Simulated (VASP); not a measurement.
# Ti (P6/mmm) in VASP: a series of runs

The runs below take Ti through single point, with r2SCAN.

All numbers are computed with VASP 6.6.1; they aren't measurements. Logs are shortened: lines on timing, memory, paths and dates and some standing lists are left out, and cuts for length are marked.

### Step 1. The cell of the first run

The structure is hexagonal, space group P6/mmm (No. 191). Conventional cell: a = 4.600 Å, b = 4.600 Å, c = 2.820 Å, α = 90.00°, β = 90.00°, γ = 120.00°. Ti (site symmetry 6/mmm) has 14 Ti at 2.82 to 3.01 Å within 3.7 Å. Ti (site symmetry -6m2) has 11 Ti at 2.66 to 3.01 Å within 3.5 Å.

This isn't the form of Ti at room conditions, which is hcp.

### Step 2. Single point, r2SCAN

The input, POSCAR:

```
Ti
1.0
    4.6000000000      0.0000000000      0.0000000000
   -2.3000000000      3.9837168600      0.0000000000
    0.0000000000      0.0000000000      2.8200000000
Ti
3
Direct
    0.0000000000      0.0000000000      0.0000000000
    0.3333333333      0.6666666667      0.5000000000
    0.6666666667      0.3333333333      0.5000000000
```

The input, INCAR.step1:

```
PREC = Accurate ; ENCUT = 550
ISMEAR = -1 ; SIGMA = 0.1
LREAL = False ; LASPH = True
NELM = 120 ; NBANDS = 25
GGA = PE ; ALGO = Normal
EDIFF = 1E-5 ; LWAVE = True
LCHARG = False ; GGA_COMPAT = False
```

The input, INCAR.step2:

```
PREC = Accurate ; ENCUT = 550
EDIFF = 1E-6 ; ISMEAR = -1
SIGMA = 0.1 ; LREAL = False
LASPH = True ; NELM = 120
ALGO = Normal ; ISIF = 2
LWAVE = False ; LCHARG = False
METAGGA = R2SCAN ; LMIXTAU = True
NBANDS = 25 ; ISTART = 1
GGA_COMPAT = False
```

The input, KPOINTS:

```
Automatic mesh
0
Gamma
  6 6 8
```

Potentials or basis: VASP PAW PBE potentials, release 64 (Ti_sv).

Command:

```
> cat potpaw_PBE.64/Ti_sv/POTCAR > POTCAR
> cp INCAR.step1 INCAR
> mpirun -np 1 vasp_std > vasp.out
> cp INCAR.step2 INCAR
> mpirun -np 1 vasp_std > vasp.out
```

OUTCAR:

```text
PREC = Accurate
   ENCUT = 550
   EDIFF = 1E-6
   ISMEAR = -1
   LREAL = False
   LASPH = True
   NELM = 120
   ISIF = 2
   METAGGA = R2SCAN
   ISTART = 1

 ion  position               nearest neighbor table
   1  0.000  0.000  0.000-
   2  0.333  0.667  0.500-   3 2.66   3 2.66   3 2.66
   3  0.667  0.333  0.500-   2 2.66   2 2.66   2 2.66

  LATTYP: Found a hexagonal cell.
 ALAT       =     4.6000000000
 C/A-ratio  =     0.6130434783

  Lattice vectors:

 A1 = (   4.6000000000,   0.0000000000,   0.0000000000)
 A2 = (  -2.3000000000,   3.9837168600,   0.0000000000)
 A3 = (   0.0000000000,   0.0000000000,   2.8200000000)

Analysis of symmetry for initial positions (statically):
=====================================================================
 Subroutine PRICEL returns:
 Original cell was already a primitive cell.

 Routine SETGRP: Setting up the symmetry group for a
 hexagonal supercell.

 Subroutine GETGRP returns: Found 24 space group operations
 (whereof 24 operations were pure point group operations)
 out of a pool of 24 trial point group operations.

The static configuration has the point symmetry D_6h.

Analysis of symmetry for dynamics (positions and initial velocities):
=====================================================================
 Subroutine PRICEL returns:
 Original cell was already a primitive cell.

 Routine SETGRP: Setting up the symmetry group for a
 hexagonal supercell.

 Subroutine GETGRP returns: Found 24 space group operations
 (whereof 24 operations were pure point group operations)
 out of a pool of 24 trial point group operations.

The dynamic configuration has the point symmetry D_6h.

 Subroutine INISYM returns: Found 24 space group operations
 (whereof 24 operations are pure point group operations),
 and found     1 'primitive' translations

----------------------------------------------------------------------------------------

                                     Primitive cell

  volume of cell :      51.6768

  direct lattice vectors                    reciprocal lattice vectors
     4.600000000  0.000000000  0.000000000     0.217391304  0.125510928  0.000000000
    -2.300000000  3.983716860  0.000000000     0.000000000  0.251021856  0.000000000
[... 80 lines left out ...]
   ICHARG =      0    charge: 1-file 2-atom 10-const
   ISPIN  =      1    spin polarized calculation?
   LNONCOLLINEAR =      F non collinear calculations
   LSORBIT =      F    spin-orbit coupling
   LASPH  =      T    aspherical Exc in radial PAW
   ENCUT  =  550.0 eV  40.42 Ry    6.36 a.u.   8.80  8.80  5.39*2*pi/ulx,y,z
   NELM   =    120;   NELMIN=  2; NELMDL=  0     # of ELM steps
   EDIFF  = 0.1E-05   stopping-criterion for ELM
   LREAL  =      F    real-space projection
   EDIFFG = 0.1E-04   stopping-criterion for IOM
   NSW    =      0    number of steps for IOM
   IBRION =     -1    ionic relax: 0-MD 1-quasi-New 2-CG
   NFREE  =      0    steps in history (QN), initial steepest desc. (CG)
   ISIF   =      2    stress and relaxation
   ISYM   =      2    0-nonsym 1-usesym 2-fastsym
   POTIM  = 0.5000    time-step for ionic-motion
   TEBEG  =    0.0;   TEEND  =   0.0 temperature during run
   PSTRESS=    0.0 pullay stress
   NELECT =      36.0000    total number of electrons
   NUPDOWN=      -1.0000    fix difference up-down
   EMIN   =  10.00;   EMAX   =-10.00  energy-range for DOS
   EFERMI =   0.00;   METHOD = LEGACY
   ISMEAR =    -1;   SIGMA  =   0.10  broadening in eV -4-tet -1-fermi 0-gaus
   EFERMI_NEDOS =   21; number of points for ismear=-14 and -15
   IALGO  =     38    algorithm
   IMIX   =      4    mixing-type and parameters
     AMIX     =   0.40;   BMIX     =  1.00
     AMIX_MAG =   1.60;   BMIX_MAG =  1.00
  volume/ion in A,a.u.               =      17.23       116.24
  Fermi-wavevector in a.u.,A,eV,Ry     =   1.451255  2.742475 28.655807  2.106142
  Thomas-Fermi vector in A             =   2.568774
   LORBIT       =      0    0 simple, 1 ext, 2 COOP (PROOUT), +10 PAW based schemes
   METAGGA = R2SCAN    functional components
   LHFCALC =     F    Hartree Fock is set to
   AEXX    =    0.0000 exact exchange contribution
   IVDW    =     0    specifies the selected vdW correction
   LEPSILON=     F    determine dielectric tensor
   LRPA    =     F    only Hartree local field effects (RPA)
 non-spin polarized calculation
  energy-cutoff  :      550.00
  volume of cell :       51.68
 maximum number of plane-waves:      1530
 NGX is ok and might be reduce to    36

 number of electron      35.9999981 magnetization

 Free energy of the ion-electron system (eV)
  ---------------------------------------------------
  ext. energy  EPLUGINS =         0.00000000
  ---------------------------------------------------
  free energy    TOTEN  =       -38.93450519 eV

  energy without entropy =      -38.84513885  energy(sigma->0) =      -38.88982202

 E-fermi :   8.3423     XC(G=0): -12.4415

 val. band max:        8.3355341717   @ k =   0.0000   0.0000   0.0000
 cond. band min:       8.3496705816   @ k =   0.3333   0.3333   0.2500
 fundamental gap:      0.0141364098
 Fermi energy:         8.3423451431

 k-point     1 :       0.0000    0.0000    0.0000
  band No.  band energies     occupation
      1     -50.8827      2.00000
      2     -50.6590      2.00000
      3     -50.5047      2.00000
      4     -26.1438      2.00000
      5     -26.1438      2.00000
      6     -26.0870      2.00000
[... 661 lines left out ...]
     24      11.3043      0.00000
     25      11.3768      0.00000

 [... further k-points ...]

------------------------ aborting loop because EDIFF is reached ----------------------------------------

  FORCE on cell =-STRESS in cart. coord.  units (eV):
  Direction    XX          YY          ZZ          XY          YZ          ZX
  --------------------------------------------------------------------------------------
  -------------------------------------------------------------------------------------
  Total       -0.4835855     -0.4835855      0.0660369      0.0000000      0.0000000      0.0000000
  in kB      -14.9929967    -14.9929968      2.0473964      0.0000000      0.0000000      0.0000000
  external PRESSURE =      -9.3128657 kB  Pullay stress =       0.0000000 kB

 VOLUME and BASIS-vectors are now :
 -----------------------------------------------------------------------------
  energy-cutoff  :      550.00
  volume of cell :       51.68
      direct lattice vectors                 reciprocal lattice vectors
     4.600000000  0.000000000  0.000000000     0.217391304  0.125510928  0.000000000
    -2.300000000  3.983716860  0.000000000     0.000000000  0.251021856  0.000000000
     0.000000000  0.000000000  2.820000000     0.000000000  0.000000000  0.354609929

 POSITION                                       TOTAL-FORCE (eV/Angst)
 -----------------------------------------------------------------------------------
      0.00000      0.00000      0.00000         0.000000      0.000000     -0.000000
     -0.00000      2.65581      1.41000        -0.000000      0.000000      0.000000
      2.30000      1.32791      1.41000         0.000000      0.000000     -0.000000
 -----------------------------------------------------------------------------------
    total drift:                                0.000000      0.000000     -0.000000

  FREE ENERGIE OF THE ION-ELECTRON SYSTEM (eV)
  ---------------------------------------------------
  free  energy   TOTEN  =       -38.9345051927 eV

  energy  without entropy=      -38.8451388470  energy(sigma->0) =      -38.88982202
```

OUTCAR.step1:

```text
PREC = Accurate
   ENCUT = 550
   ISMEAR = -1
   LREAL = False
   LASPH = True
   NELM = 120
[... 896 lines left out ...]
      0.00000      0.00000      0.00000         0.000000      0.000000      0.000000
     -0.00000      2.65581      1.41000         0.000000      0.000000     -0.000000
      2.30000      1.32791      1.41000        -0.000000     -0.000000      0.000000
 -----------------------------------------------------------------------------------
    total drift:                                0.000000      0.000000     -0.000000

  FREE ENERGIE OF THE ION-ELECTRON SYSTEM (eV)
  ---------------------------------------------------
  free  energy   TOTEN  =       -23.5649025146 eV

  energy  without entropy=      -23.4539122086  energy(sigma->0) =      -23.50940736
```

OSZICAR.step1:

```text
N       E                     dE             d eps       ncg     rms          rms(c)
DAV:   1     0.439632878964E+03    0.43963E+03   -0.19317E+04  1750   0.186E+03
DAV:   2     0.228690578896E+02   -0.41676E+03   -0.40959E+03  1777   0.528E+02
DAV:   3    -0.230165520105E+02   -0.45886E+02   -0.44713E+02  3247   0.150E+02
DAV:   4    -0.265626548611E+02   -0.35461E+01   -0.35287E+01  2382   0.385E+01
DAV:   5    -0.267581975591E+02   -0.19554E+00   -0.19545E+00  2795   0.733E+00    0.148E+01
DAV:   6    -0.235501833998E+02    0.32080E+01   -0.11725E+01  2191   0.322E+01    0.367E+00
DAV:   7    -0.235397210592E+02    0.10462E-01   -0.12641E+00  2743   0.786E+00    0.250E+00
DAV:   8    -0.236066347128E+02   -0.66914E-01   -0.61060E-01  2545   0.714E+00    0.269E+00
DAV:   9    -0.235766688766E+02    0.29966E-01   -0.32507E-01  2507   0.609E+00    0.830E-01
DAV:  10    -0.235643297873E+02    0.12339E-01   -0.71398E-02  2485   0.247E+00    0.952E-02
DAV:  11    -0.235648685248E+02   -0.53874E-03   -0.65066E-03  2519   0.625E-01    0.139E-01
DAV:  12    -0.235649467329E+02   -0.78208E-04   -0.39131E-04  2424   0.169E-01    0.696E-02
DAV:  13    -0.235649036884E+02    0.43044E-04   -0.27189E-04  2435   0.135E-01    0.160E-02
DAV:  14    -0.235649025146E+02    0.11738E-05   -0.14620E-05  1413   0.439E-02
   1 F= -.23564903E+02 E0= -.23509407E+02  d E =-.110990E+00
```

Run time: 2.2 min. Hardware: 1 thread of Intel Xeon 8481C, shared host; peak memory 0.2 GiB.

What came out:

```
Free energy            : -38.9345 eV
Pressure               : -0.9 GPa
Band gap on the k mesh : zero (bands 18 and 19 overlap by 0.16 eV)
```

Levels at points of the mesh, in eV from the Fermi level:
```
           k point  band 14  band 15  band 16  band 17  band 18  band 19  band 20  band 21  band 22  band 23
(0.00, 0.00, 0.00)    -1.96    -0.78    -0.78    -0.75    -0.75    -0.01     0.80     1.45     1.45     2.02
(0.50, 0.00, 0.00)    -3.85    -2.71    -0.38    -0.33    -0.33     0.11     0.62     0.88     1.25     2.12
(0.00, 0.00, 0.50)    -2.13    -2.13    -1.91    -1.72    -1.72     1.12     1.12     1.41     1.41     3.18
(0.50, 0.00, 0.50)    -2.19    -1.78    -1.22    -0.81    -0.67     0.49     0.93     0.97     1.18     2.38
```

Caveat: the PAW data sets were made with another functional, which shifts forces and pressure a little.

### Step 3. Single point, r2SCAN

POSCAR is that of step 2.

The input, INCAR.step1:

```
SYSTEM = Ti
PREC     = Accurate       ! precision mode
ENCUT    = 550            ! plane-wave cutoff, eV
ISMEAR   = -1             ! smearing method
SIGMA    = 0.1            ! smearing width, eV
LREAL    = .FALSE.        ! projectors in reciprocal space
LASPH    = .TRUE.         ! aspherical terms in the spheres
NELM     = 120            ! most SCF steps
NBANDS   = 25             ! bands
GGA      = PE             ! functional
ALGO     = Normal         ! electronic algorithm
EDIFF    = 1E-5           ! SCF threshold, eV
LWAVE    = .TRUE.         ! write WAVECAR
LCHARG   = .FALSE.        ! write CHGCAR
GGA_COMPAT= .FALSE.
```

The input, INCAR.step2:

```
SYSTEM = Ti
PREC     = Accurate       ! precision mode
ENCUT    = 550            ! plane-wave cutoff, eV
EDIFF    = 1E-6           ! SCF threshold, eV
ISMEAR   = -1             ! smearing method
SIGMA    = 0.1            ! smearing width, eV
LREAL    = .FALSE.        ! projectors in reciprocal space
LASPH    = .TRUE.         ! aspherical terms in the spheres
NELM     = 120            ! most SCF steps
ALGO     = Normal         ! electronic algorithm
ISIF     = 2              ! what is computed and relaxed
LWAVE    = .FALSE.        ! write WAVECAR
LCHARG   = .FALSE.        ! write CHGCAR
METAGGA  = R2SCAN         ! meta-GGA
LMIXTAU  = .TRUE.       
NBANDS   = 25             ! bands
ISTART   = 1            
GGA_COMPAT= .FALSE.
```

The input, KPOINTS:

```
Automatic mesh
0
G
  5 5 6
  0 0 0
```

Potentials or basis: VASP PAW PBE potentials, release 64 (Ti_sv).

Command:

```
> cat potpaw_PBE.64/Ti_sv/POTCAR > POTCAR
> cp INCAR.step1 INCAR
> mpirun -np 1 vasp_std > vasp.out
> cp INCAR.step2 INCAR
> mpirun -np 1 vasp_std > vasp.out
```

OUTCAR:

```text
SYSTEM = Ti
   PREC = Accurate
   ENCUT = 550
   EDIFF = 1E-6
   ISMEAR = -1
   LREAL = .FALSE.
   LASPH = .TRUE.
   NELM = 120
   ISIF = 2
   METAGGA = R2SCAN
   ISTART = 1

 ion  position               nearest neighbor table
   1  0.000  0.000  0.000-
   2  0.333  0.667  0.500-   3 2.66   3 2.66   3 2.66
   3  0.667  0.333  0.500-   2 2.66   2 2.66   2 2.66

  LATTYP: Found a hexagonal cell.
 ALAT       =     4.6000000000
 C/A-ratio  =     0.6130434783

  Lattice vectors:
[... 744 lines left out ...]

  FORCE on cell =-STRESS in cart. coord.  units (eV):
  Direction    XX          YY          ZZ          XY          YZ          ZX
  --------------------------------------------------------------------------------------
  -------------------------------------------------------------------------------------
  Total       -0.4834471     -0.4834471      0.0997487      0.0000000      0.0000000      0.0000000
  in kB      -14.9887051    -14.9887052      3.0925893      0.0000000      0.0000000      0.0000000
  external PRESSURE =      -8.9616070 kB  Pullay stress =       0.0000000 kB

 VOLUME and BASIS-vectors are now :
 -----------------------------------------------------------------------------
  energy-cutoff  :      550.00
  volume of cell :       51.68
      direct lattice vectors                 reciprocal lattice vectors
     4.600000000  0.000000000  0.000000000     0.217391304  0.125510928  0.000000000
    -2.300000000  3.983716860  0.000000000     0.000000000  0.251021856  0.000000000
     0.000000000  0.000000000  2.820000000     0.000000000  0.000000000  0.354609929

 POSITION                                       TOTAL-FORCE (eV/Angst)
 -----------------------------------------------------------------------------------
      0.00000      0.00000      0.00000        -0.000000      0.000000      0.000000
     -0.00000      2.65581      1.41000        -0.000000      0.000000     -0.000000
      2.30000      1.32791      1.41000         0.000000     -0.000000      0.000000
 -----------------------------------------------------------------------------------
    total drift:                                0.000000      0.000000     -0.000000

  FREE ENERGIE OF THE ION-ELECTRON SYSTEM (eV)
  ---------------------------------------------------
  free  energy   TOTEN  =       -38.9431445890 eV

  energy  without entropy=      -38.8550938827  energy(sigma->0) =      -38.89911924
```

OUTCAR.step1:

```text
SYSTEM = Ti
   PREC = Accurate
   ENCUT = 550
   ISMEAR = -1
   LREAL = .FALSE.
   LASPH = .TRUE.
   NELM = 120
[... 777 lines left out ...]
      0.00000      0.00000      0.00000         0.000000      0.000000      0.000000
     -0.00000      2.65581      1.41000         0.000000      0.000000     -0.000000
      2.30000      1.32791      1.41000        -0.000000      0.000000      0.000000
 -----------------------------------------------------------------------------------
    total drift:                                0.000000      0.000000     -0.000000

  FREE ENERGIE OF THE ION-ELECTRON SYSTEM (eV)
  ---------------------------------------------------
  free  energy   TOTEN  =       -23.5698798426 eV

  energy  without entropy=      -23.4614568589  energy(sigma->0) =      -23.51566835
```

OSZICAR.step1:

```text
N       E                     dE             d eps       ncg     rms          rms(c)
DAV:   1     0.438195042715E+03    0.43820E+03   -0.19118E+04  1000   0.185E+03
DAV:   2     0.230403383734E+02   -0.41515E+03   -0.40876E+03  1009   0.528E+02
DAV:   3    -0.229036855520E+02   -0.45944E+02   -0.44976E+02  1829   0.150E+02
DAV:   4    -0.265605202785E+02   -0.36568E+01   -0.36359E+01  1428   0.388E+01
DAV:   5    -0.267632958384E+02   -0.20278E+00   -0.20271E+00  1599   0.738E+00    0.148E+01
DAV:   6    -0.235586169031E+02    0.32047E+01   -0.11739E+01  1234   0.322E+01    0.365E+00
DAV:   7    -0.235432980690E+02    0.15319E-01   -0.12714E+00  1555   0.784E+00    0.247E+00
DAV:   8    -0.236244644068E+02   -0.81166E-01   -0.63648E-01  1423   0.754E+00    0.261E+00
DAV:   9    -0.235820954680E+02    0.42369E-01   -0.33721E-01  1422   0.613E+00    0.830E-01
DAV:  10    -0.235693140502E+02    0.12781E-01   -0.74415E-02  1376   0.251E+00    0.925E-02
DAV:  11    -0.235698151865E+02   -0.50114E-03   -0.62560E-03  1435   0.605E-01    0.140E-01
DAV:  12    -0.235699166069E+02   -0.10142E-03   -0.34353E-04  1347   0.155E-01    0.743E-02
DAV:  13    -0.235698824170E+02    0.34190E-04   -0.33818E-04  1400   0.154E-01    0.190E-02
DAV:  14    -0.235698798426E+02    0.25744E-05   -0.19183E-05   895   0.503E-02
   1 F= -.23569880E+02 E0= -.23515668E+02  d E =-.108423E+00
```

Run time: 2 min. Hardware: 1 thread of Intel Xeon 8481C, shared host; peak memory 0.18 GiB.

What came out:

```
Free energy            : -38.9431 eV
Pressure               : -0.9 GPa
Band gap on the k mesh : zero (bands 18 and 19 overlap by 0.03 eV)
```

Levels at points of the mesh, in eV from the Fermi level:
```tsv
k point	band 16	band 17	band 18	band 19	band 20	band 21
(0.00, 0.00, 0.00)	-0.75	-0.72	-0.72	0.03	0.82	1.48
(0.00, 0.00, 0.50)	-1.88	-1.69	-1.69	1.14	1.14	1.44
```

Caveat: the k points lie up to 0.37 Å⁻¹ apart; the PAW data sets were made with another functional, which shifts forces and pressure a little.

(Continued in part 2 of 2.)

The gap in the log of VASP goes by the Fermi energy; the results here count the filled bands.